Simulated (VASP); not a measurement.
Crystal: As2Se.

```
CELL_PARAMETERS angstrom
4.74554 0.00000 0.00000
-2.37277 4.10976 0.00000
0.00000 0.00000 3.42256
ATOMIC_POSITIONS crystal
As 0.33333 0.66667 0.50000
As 0.66667 0.33333 0.50000
Se 0.00000 0.00000 0.00000
```

The cell was generated, and may not be a known phase.

- Program: VASP 6.6.1
- Task: relaxation of cell and atoms
- Functional: PBE
- Potentials or basis: VASP PAW PBE potentials, release 64 (As, Se)
- Cutoff: 500 eV
- k mesh: 5 × 5 × 6
- Occupations: gaussian, width 0.2 eV
- Spin: no spin polarisation

At the start: pressure -5.4 GPa; volume 22.25 Å³/atom.

Task: Where does the relaxation end?

Result: Over 6 steps the energy falls by 39.8 meV/atom and the volume is 20.64 Å³/atom (-7.2 %); space group P6/mmm (No. 191, to 0.1 Å) before and after.

Step by step:
| step | energy change (eV) | largest force (eV/Å) | pressure (GPa) | volume (Å³) |
| --- | --- | --- | --- | --- |
| 1 | 0.0000 | 0.0000 | -5.38 | 66.75 |
| 2 | -0.1050 | 0.0000 | 2.21 | 59.77 |
| 3 | -0.1151 | 0.0000 | 0.20 | 61.22 |
| 4 | -0.1150 | 0.0000 | 0.06 | 61.33 |
| 5 | -0.1167 | 0.0000 | 0.06 | 61.48 |
| 6 | -0.1193 | 0.0000 | 0.07 | 61.91 |

Final structure:
```xyz
3
Lattice="4.5561 0.0000 0.0000 -2.2780 3.9457 0.0000 0.0000 0.0000 3.4440" Properties=species:S:1:pos:R:3 pbc="T T T"
As    0.0000    2.6304    1.7220
As    2.2780    1.3152    1.7220
Se    0.0000    0.0000    0.0000
```

Time and hardware: the PBE cell relaxation behind this (3 atoms in its input) took 82 s (wall time) on one MPI rank of Intel Xeon (Emerald Rapids). Command: `mpirun -np 1 vasp_std > vasp.out`. The host was shared with other jobs.
